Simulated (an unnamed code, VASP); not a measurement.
## KI: VASP beside the unnamed code

The input INCAR:

```
  PREC = Accurate
  ENCUT = 600
  EDIFF = 1E-7
  ISMEAR = -1
  SIGMA = 0.05
  LREAL = False
  LASPH = True
  NELM = 80
  ALGO = Normal
  ISIF = 3
  LWAVE = False
  LCHARG = False
  GGA = PS
  IBRION = 2
  NSW = 80
  EDIFFG = -0.02
```

Contents of KPOINTS:

```
Automatic mesh
0
Gamma
  7 7 7
```

Contents of POSCAR:

```
KI
1.0
    0.0000000000      3.5327750000      3.5327750000
    3.5327750000      0.0000000000      3.5327750000
    3.5327750000      3.5327750000      0.0000000000
I K
1 1
Direct
    0.5000000000      0.5000000000      0.5000000000
    0.0000000000      0.0000000000      0.0000000000
```

input.yaml

```yaml
crystal:
  lattice:
    - [0.0, 3.532775, 3.532775]
    - [3.532775, 0.0, 3.532775]
    - [3.532775, 3.532775, 0.0]
  atoms:
    - { symbol: I, position: [0.5, 0.5, 0.5] }
    - { symbol: K, position: [0.0, 0.0, 0.0] }
kpoints:
  mp_grid: { grid: [7, 7, 7] }
scf:
  occupations: { method: fermi_dirac, width: 0.05 }
hamiltonian:
  xc: pbesol
  pseudopotentials: { kind: all_electron, lapw: { basis_error: 0.001 } }
output:
  forces: true
  stress: true
relax:
  f_tol: 0.02
  max_steps: 60
  cell: {}
```

Alike in both runs: task relaxation of cell and atoms; functional PBEsol; k mesh 7 × 7 × 7; occupations fermi-dirac, width 0.05 eV; no spin polarisation.

```csv
,VASP,unnamed code
version,VASP 6.6.1,unnamed code
potentials or method,"VASP PAW PBE potentials, release 64 (I, K_sv), cutoff 600 eV","all-electron LAPW, scalar-relativistic"
```

The unnamed code gave:

| Property | Result |
| --- | --- |
| relaxed volume (Å³/atom) | 42.98 |
| relaxed length of the cell vector where the two differ most in proportion (Å) | 4.954 |

Problem. Estimate VASP's values.

Solution. Relaxed volume (Å³/atom): 43.17; relaxed length of the cell vector where the two differ most in proportion (Å): 4.961.

VASP's potentials were made for PBE, not for PBEsol. The unnamed code ran all-electron here, and VASP with PAW potentials.

Spin-orbit coupling is off throughout.

Cost of the runs:

- unnamed code: 7.6 s of wall time on 1 thread of an Arm Neoverse V2, started by `dft run input.yaml --threads 1 --pin off --max-ram 3072MiB --backend cpu --events-out ev --progress --plain --runs-dir out`.

Each run was timed once on a host shared with other jobs, which can slow it. The unnamed code's time covers its whole relaxation, of 4 steps. The unnamed code was a development build. These times show the scale of the cost.
